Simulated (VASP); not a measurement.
# SnO (P4/nmm) in VASP: vibrations by perturbation theory with PBE

Aim: the vibrations by perturbation theory of SnO with PBE.

All numbers are computed with VASP 6.6.1; they aren't measurements. Logs are shortened: lines on timing, memory, paths and dates and some standing lists are left out, and cuts for length are marked.

### Step 1. The cell of the first run

The structure is tetragonal, space group P4/nmm (No. 129). The conventional cell has a = 3.868 Å, b = 3.868 Å, c = 5.075 Å, α = 90.00°, β = 90.00°, γ = 90.00°. Within 3.0 Å of Sn (site symmetry 4mm) lie 4 O at 2.25 Å. Within 3.0 Å of O (site symmetry -4m2) lie 4 Sn at 2.25 Å and 4 O at 2.74 Å.

### Step 2. Vibrations by perturbation theory, PBE

Contents of INCAR:

```
SYSTEM = SnO
PREC = Accurate
ENCUT = 520
EDIFF = 1E-8
ISMEAR = 0
SIGMA = 0.01
LREAL = .FALSE.
LASPH = .TRUE.
NELM = 60
ALGO = Normal
ISIF = 2
LWAVE = .FALSE.
LCHARG = .TRUE.
GGA = PE
NBANDS = 28
IBRION = 8
NSW = 1
LEPSILON = .TRUE.
KPAR = 4
```

Contents of KPOINTS:

```
Automatic mesh
0
G
  10 10 8
  0 0 0
```

Contents of POSCAR:

```
SnO
1.0
    3.8679097682      0.0000000000      0.0000000000
    0.0000000000      3.8679097682      0.0000000000
    0.0000000000      0.0000000000      5.0745566821
Sn O
2 2
Direct
    0.5000000000      0.0000000000      0.2284595391
    0.0000000000      0.5000000000      0.7715404609
    0.0000000000      0.0000000000      0.0000000000
    0.5000000000      0.5000000000      0.0000000000
```

Potentials or basis: VASP PAW PBE potentials, release 64 (Sn_d, O).

Run with:

```
$ cat potpaw_PBE.64/Sn_d/POTCAR potpaw_PBE.64/O/POTCAR > POTCAR
$ mpirun -np 4 vasp_std > vasp.out
```

OUTCAR:

```text
SYSTEM = SnO
   PREC = Accurate
   ENCUT = 520
   EDIFF = 1E-8
   ISMEAR = 0
   LREAL = .FALSE.
   LASPH = .TRUE.
   NELM = 60
   ISIF = 2
   GGA = PE
   IBRION = 8
   NSW = 1
   LEPSILON = .TRUE.

 ion  position               nearest neighbor table
   1  0.500  0.000  0.228-   3 2.25   4 2.25   4 2.25   3 2.25   2 3.59   2 3.59   2 3.59   2 3.59

   2  0.000  0.500  0.772-   3 2.25   4 2.25   3 2.25   4 2.25   1 3.59   1 3.59   1 3.59   1 3.59

   3  0.000  0.000  0.000-   1 2.25   2 2.25   2 2.25   1 2.25
   4  0.500  0.500  0.000-   1 2.25   2 2.25   1 2.25   2 2.25

  LATTYP: Found a simple tetragonal cell.
 ALAT       =     3.8679097682
 C/A-ratio  =     1.3119635633

  Lattice vectors:

 A1 = (   3.8679097682,   0.0000000000,   0.0000000000)
 A2 = (   0.0000000000,   3.8679097682,   0.0000000000)
 A3 = (   0.0000000000,   0.0000000000,   5.0745566821)

Analysis of symmetry for initial positions (statically):
=====================================================================
 Subroutine PRICEL returns:
 Original cell was already a primitive cell.

 Routine SETGRP: Setting up the symmetry group for a
 simple tetragonal supercell.

 Subroutine GETGRP returns: Found 16 space group operations
 (whereof  8 operations were pure point group operations)
 out of a pool of 16 trial point group operations.

The static configuration has the point symmetry D_2d.
 The point group associated with its full space group is D_4h.

Analysis of symmetry for dynamics (positions and initial velocities):
=====================================================================
 Subroutine PRICEL returns:
 Original cell was already a primitive cell.

 Routine SETGRP: Setting up the symmetry group for a
 simple tetragonal supercell.

 Subroutine GETGRP returns: Found 16 space group operations
 (whereof  8 operations were pure point group operations)
 out of a pool of 16 trial point group operations.

The dynamic configuration has the point symmetry D_2d.
 The point group associated with its full space group is D_4h.

 Subroutine INISYM returns: Found 16 space group operations
 (whereof  8 operations are pure point group operations),
 and found     1 'primitive' translations

----------------------------------------------------------------------------------------

                                     Primitive cell

  volume of cell :      75.9191

  direct lattice vectors                    reciprocal lattice vectors
     3.867909768  0.000000000  0.000000000     0.258537572  0.000000000  0.000000000
     0.000000000  3.867909768  0.000000000     0.000000000  0.258537572  0.000000000
     0.000000000  0.000000000  5.074556682     0.000000000  0.000000000  0.197061549

  length of vectors
     3.867909768  3.867909768  5.074556682     0.258537572  0.258537572  0.197061549

  position of ions in fractional coordinates (direct lattice)
     0.500000000  0.000000000  0.228459539
     0.000000000  0.500000000  0.771540461
     0.000000000  0.000000000  0.000000000
     0.500000000  0.500000000  0.000000000

  ion indices of the primitive-cell ions
   primitive index   ion index
[... 937 lines left out ...]
     0.00000 -0.00015  0.00000
     0.00000  0.00000  0.00225

[... ionic steps 4 to 9 ...]

--------------------------------------- Ionic step       10  -------------------------------------------

------------------------ aborting loop because EDIFF is reached ----------------------------------------

[... ionic steps 11 to 11 ...]

--------------------------------------- Ionic step       12  -------------------------------------------

 Free energy of the ion-electron system (eV)
  ---------------------------------------------------
  ---------------------------------------------------
  free energy    TOTEN  =        -0.37373690 eV

  energy without entropy =       -0.37373690

------------------------ aborting loop because EDIFF is reached ----------------------------------------

 INTERNAL STRAIN TENSOR  FOR ION    3  DIRECTION 3   (eV/Angst):
 -----------------------------------------------------------------------------
     6.22936  0.00000  0.00000
     0.00000 -6.26010  0.00000
     0.00000  0.00000  0.01852

 MACROSCOPIC STATIC DIELECTRIC TENSOR (including local field effects in DFT)
 ------------------------------------------------------
           7.288678     0.000000     0.000000
           0.000000     7.288678     0.000000
          -0.000000     0.000000     6.759482
 ------------------------------------------------------

 PIEZOELECTRIC TENSOR (including local field effects)  for field in x, y, z        (e  Angst)
          XX          YY          ZZ          XY          YZ          ZX
  --------------------------------------------------------------------------------
  x     0.00000     0.00000     0.00000     0.00000     0.00000     0.00000
  y    -0.00000    -0.00000    -0.00000     0.00000     0.00000     0.00000
  z     0.00000     0.00000     0.00000     0.00000     0.00000     0.00000

 PIEZOELECTRIC TENSOR (including local field effects)  for field in x, y, z        (C/m^2)
          XX          YY          ZZ          XY          YZ          ZX
  --------------------------------------------------------------------------------
  x     0.00000     0.00000     0.00000     0.00000     0.00000     0.00000
  y    -0.00000    -0.00000    -0.00000     0.00000     0.00000     0.00000
  z     0.00000     0.00000     0.00000     0.00000     0.00000     0.00000

 BORN EFFECTIVE CHARGES (including local field effects) (in |e|, cummulative output)
 ---------------------------------------------------------------------------------
 ion    1
    1     3.03547     0.00000     0.00000
    2     0.00000     3.03547     0.00000
    3     0.00000     0.00000     2.73501
 ion    2
    1     3.03547     0.00000     0.00000
    2     0.00000     3.03547     0.00000
    3     0.00000     0.00000     2.73501
 ion    3
    1    -3.03547     0.00000    -0.00000
    2     0.00000    -3.03547     0.00000
    3     0.00000     0.00000    -2.73501
 ion    4
    1    -3.03547     0.00000     0.00000
    2     0.00000    -3.03547     0.00000
    3     0.00000     0.00000    -2.73501

 INTERNAL STRAIN TENSOR FOR ION    4 for displacements in x,y,z  (eV/Angst):
          X           Y           Z          XY          YZ          ZX
  --------------------------------------------------------------------------------
  x     0.00000     0.00000     0.00000     0.00000     0.00000    -3.35479
  y     0.00000     0.00000     0.00000     0.00000     2.79136     0.00000
  z    -6.24473     6.24473     0.00000     0.00000     0.00000     0.00000

 SECOND DERIVATIVES (NOT SYMMETRIZED)
 ------------------------------------
               1X          1Y          1Z          2X          2Y          2Z          3X          3Y          3Z          4X          4Y          4Z
  1X    -4.036950    0.000000    0.000000    0.958029    0.000000    0.000000    2.174880    0.000000    0.000000    0.904041    0.000000    0.000000
  1Y     0.000000   -4.036950    0.000000    0.000000    0.958029    0.000000    0.000000    0.904041    0.000000    0.000000    2.174880    0.000000
  1Z     0.000000    0.000000  -12.414933    0.000000    0.000000    5.206430    0.000000    0.000000    3.604252    0.000000    0.000000    3.604252
  2X     0.958029    0.000000    0.000000   -4.036950    0.000000    0.000000    0.904041    0.000000    0.000000    2.174880    0.000000    0.000000
  2Y     0.000000    0.958029    0.000000    0.000000   -4.036950    0.000000    0.000000    2.174880    0.000000    0.000000    0.904041    0.000000
  2Z     0.000000    0.000000    5.206430    0.000000    0.000000  -12.414933    0.000000    0.000000    3.604252    0.000000    0.000000    3.604252
  3X     2.198293    0.000000    0.000000    0.938880    0.000000    0.000000   -7.083930    0.000000    0.000000    3.946756    0.000000    0.000000
  3Y     0.000000    0.938880    0.000000    0.000000    2.198293    0.000000    0.000000   -7.083930    0.000000    0.000000    3.946756    0.000000
  3Z     0.000000    0.000000    3.618548    0.000000    0.000000    3.618548    0.000000    0.000000   -6.830611    0.000000    0.000000   -0.406485
  4X     0.938880    0.000000    0.000000    2.198293    0.000000    0.000000    3.946756    0.000000    0.000000   -7.083930    0.000000    0.000000
  4Y     0.000000    2.198293    0.000000    0.000000    0.938880    0.000000    0.000000    3.946756    0.000000    0.000000   -7.083930    0.000000
  4Z     0.000000    0.000000    3.618548    0.000000    0.000000    3.618548    0.000000    0.000000   -0.406485    0.000000    0.000000   -6.830611

 Eigenvectors and eigenvalues of the dynamical matrix
 ----------------------------------------------------

   1 f  =   12.992742 THz    81.635804 2PiTHz  433.391213 cm-1    53.733638 meV
             X         Y         Z           dx          dy          dz
      1.933955  0.000000  1.159331    -0.009881   -0.030030    0.000000
      0.000000  1.933955  3.915226     0.009881    0.030030    0.000000
      0.000000  0.000000  0.000000     0.220781   -0.671012   -0.000000
      1.933955  1.933955  0.000000    -0.220781    0.671012   -0.000000
[... 71 lines left out ...]
  12 f/i=    0.022174 THz     0.139321 2PiTHz    0.739634 cm-1     0.091703 meV
             X         Y         Z           dx          dy          dz
      1.933955  0.000000  1.159331     0.495007   -0.443342    0.000000
      0.000000  1.933955  3.915226     0.495007   -0.443342    0.000000
      0.000000  0.000000  0.000000     0.180041   -0.161250    0.000000
      1.933955  1.933955  0.000000     0.180041   -0.161250    0.000000

--------------------------------------------------------------------------------------------------------

 MACROSCOPIC STATIC DIELECTRIC TENSOR IONIC CONTRIBUTION
 ------------------------------------------------------
          14.131565    -0.000000    -0.000000
          -0.000000    14.131565    -0.000000
          -0.000000    -0.000000     4.936939
 ------------------------------------------------------

 ELASTIC MODULI CONTR FROM IONIC RELAXATION (kBar)
 Direction    XX          YY          ZZ          XY          YZ          ZX
 --------------------------------------------------------------------------------
 XX        -540.6450    -28.2162   -464.9146      0.0000     -0.0000     -0.0000
 YY         -28.2162   -540.6450   -464.9146      0.0000     -0.0000     -0.0000
 ZZ        -464.9146   -464.9146   -759.9237      0.0000     -0.0000     -0.0000
 XY           0.0000      0.0000      0.0000      0.0000      0.0000      0.0000
 YZ          -0.0000     -0.0000     -0.0000      0.0000   -219.0876     -0.0000
 ZX          -0.0000     -0.0000     -0.0000      0.0000     -0.0000   -308.3686
 --------------------------------------------------------------------------------

 PIEZOELECTRIC TENSOR IONIC CONTR  for field in x, y, z        (C/m^2)
          XX          YY          ZZ          XY          YZ          ZX
  --------------------------------------------------------------------------------
  x     0.00000     0.00000     0.00000     0.00000    -0.00000    -0.00000
  y     0.00000    -0.00000     0.00000     0.00000     0.00000     0.00000
  z    -0.00000    -0.00000    -0.00000     0.00000     0.00000    -0.00000
```

Run time: 44 min. Hardware: 4 MPI ranks of Oxide Virtual Turin-like, shared host; peak memory 1.1 GiB.

Results:

```
Electronic dielectric tensor (diagonal)                 : 7.29, 7.29, 6.76
Born charges (mean of the diagonal)                     : Sn +2.94; O -2.94 e
Highest phonon frequency at Γ, LO-TO splitting left out : 433 cm⁻¹
```

Phonon frequencies in cm⁻¹ (negative: imaginary):
```tsv
q point	frequencies
(0.000, 0.000, 0.000)	-1 -1 0 105 105 201 246 246 330 374 433 433
```

Electronic dielectric tensor:
```
7.29 0.00 0.00
0.00 7.29 0.00
0.00 0.00 6.76
```

Born effective charge tensors (e):
atom 1, Sn
```
3.04 0.00 0.00
0.00 3.04 0.00
0.00 0.00 2.74
```
atom 2, Sn
```
3.04 0.00 0.00
0.00 3.04 0.00
0.00 0.00 2.74
```
atom 3, O
```
-3.04  0.00  0.00
 0.00 -3.04  0.00
 0.00  0.00 -2.74
```
atom 4, O
```
-3.04  0.00  0.00
 0.00 -3.04  0.00
 0.00  0.00 -2.74
```

Caveat: spin-orbit coupling is left out, which moves the levels of the heavy elements.
